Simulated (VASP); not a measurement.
Ti7BeO15 (a cell with a defect), 23 atoms in the cell. The cell holds a defect, 23 atoms: a = 6.567 Å, b = 6.567 Å, c = 5.927 Å, α = 90.00°, β = 90.00°, γ = 90.00°. 

| Item | Value |
| --- | --- |
| Program | VASP 6.6.1 |
| Task | single point |
| Functional | PBE |
| Potentials or basis | VASP PAW PBE potentials, release 64 (Ti_sv, Be, O) |
| Cutoff | 520 eV |
| k mesh | 1 × 1 × 1 |
| Occupations | fermi-dirac, width 0.01 eV |
| Spin | no spin polarisation |
| Dipole correction | no |
| Further INCAR settings | ALGO = Normal; EDIFF = 1e-06; NBANDS = 105 |

Potentials or basis: VASP PAW PBE potentials, release 64 (Ti_sv, Be, O).

Command:

```console
$ cat potpaw_PBE.64/Ti_sv/POTCAR potpaw_PBE.64/Be/POTCAR potpaw_PBE.64/O/POTCAR > POTCAR
$ mpirun -np 1 vasp_gam > vasp.out
```

Hardware: 1 thread of Intel Xeon 8481C, on a shared host.

Q: How long does it take, and how much memory?

A: Run time: 77 s on 1 thread of Intel Xeon 8481C, on a shared host, peak memory 0.32 GiB. Counts: scf iterations 20, k points 1.
